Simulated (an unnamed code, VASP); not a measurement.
## Two plane-wave programs on MoS2

File INCAR:

```
SYSTEM = MoS2
PREC = Accurate
ENCUT = 520
EDIFF = 1E-6
ISMEAR = 1
SIGMA = 0.147
LREAL = .FALSE.
LASPH = .TRUE.
NELM = 60
ALGO = Normal
ISIF = 2
LWAVE = .FALSE.
LCHARG = .TRUE.
GGA = PS
LELF = .TRUE.
LVHAR = .TRUE.
NBANDS = 35
```

Contents of KPOINTS:

```
regular mesh
0
G
  12 12 4
  0 0 0
```

File POSCAR:

```
MoS2
1.0
    3.0770603642      0.0000000000      0.0000000000
   -1.5385301821      2.6648124443      0.0000000000
    0.0000000000      0.0000000000     13.7323049932
Mo S
2 4
Direct
    0.3333333333      0.6666666667      0.2500000000
    0.6666666667      0.3333333333      0.7500000000
    0.3333333333      0.6666666667      0.6259932117
    0.6666666667      0.3333333333      0.1259932117
    0.3333333333      0.6666666667      0.8740067883
    0.6666666667      0.3333333333      0.3740067883
```

Input for the unnamed code:

```yaml
crystal:
  lattice:
    - [3.0770603642, 0.0, 0.0]
    - [-1.5385301821, 2.6648124443, 0.0]
    - [0.0, 0.0, 13.7323049932]
  atoms:
    - { symbol: Mo, position: [0.3333333333, 0.6666666667, 0.25] }
    - { symbol: Mo, position: [0.6666666667, 0.3333333333, 0.75] }
    - { symbol: S, position: [0.3333333333, 0.6666666667, 0.6259932117] }
    - { symbol: S, position: [0.6666666667, 0.3333333333, 0.1259932117] }
    - { symbol: S, position: [0.3333333333, 0.6666666667, 0.8740067883] }
    - { symbol: S, position: [0.6666666667, 0.3333333333, 0.3740067883] }
basis:
  ecutwfc: 420
kpoints:
  mp_grid: { grid: [12, 12, 4] }
hamiltonian:
  xc: pbesol
scf:
  occupations: { method: cold, width: 0.2 }
output:
  forces: true
  stress: true
  eigenvalues: true
```

Alike in both runs: task single point; functional PBEsol; k mesh 12 × 12 × 4; no spin polarisation.

```csv
,VASP,unnamed code
version,VASP 6.6.1,unnamed code
potentials or method,"VASP PAW PBE potentials, release 64 (Mo_sv, S)","scalar-relativistic, plane waves, PAW"
plane-wave cutoff (eV),520,420
occupations,"methfessel-paxton of order 1, width 0.147 eV","cold, width 0.2 eV"
valence electrons in the cell,52,52
```

VASP gave:

```
gap on the k mesh at the Fermi level (eV)                     : 1.01
least direct gap on the mesh (eV)                             : 1.75
pressure (GPa)                                                : -7.2
traceless stress, the component that is largest in VASP (GPa) : -12.84
rms of the force components (eV/Å)                            : 0.940
```

**Question.** Estimate the unnamed code's values.

**Answer.** gap on the k mesh at the Fermi level (eV): 1.01; least direct gap on the mesh (eV): 1.75; pressure (GPa): -7.2; traceless stress, the component that is largest in VASP (GPa): -12.80; rms of the force components (eV/Å): 0.941.

VASP's potentials were made for PBE, not for PBEsol. Atom by atom the forces differ by 0.001 eV/Å (rms over components).

Time and hardware:

|  | unnamed code | VASP |
| --- | --- | --- |
| wall time | 4.6 s | not given |
| run on | 2 threads | 1 core |
| processor | AMD EPYC 7R43 (Zen 3) | Intel Xeon 8259CL |
| launch command | `dft run input.yaml --threads 2 --pin off --max-ram 4096MiB --backend cpu --events-out ev --progress --plain --runs-dir out` | `mpirun -np 1 vasp_std > vasp.out` |

Each time is that of a single run on a host shared with other jobs, which can slow it. A run may also have computed things that aren't shown. The unnamed code was a development build. These times show the scale of the cost.
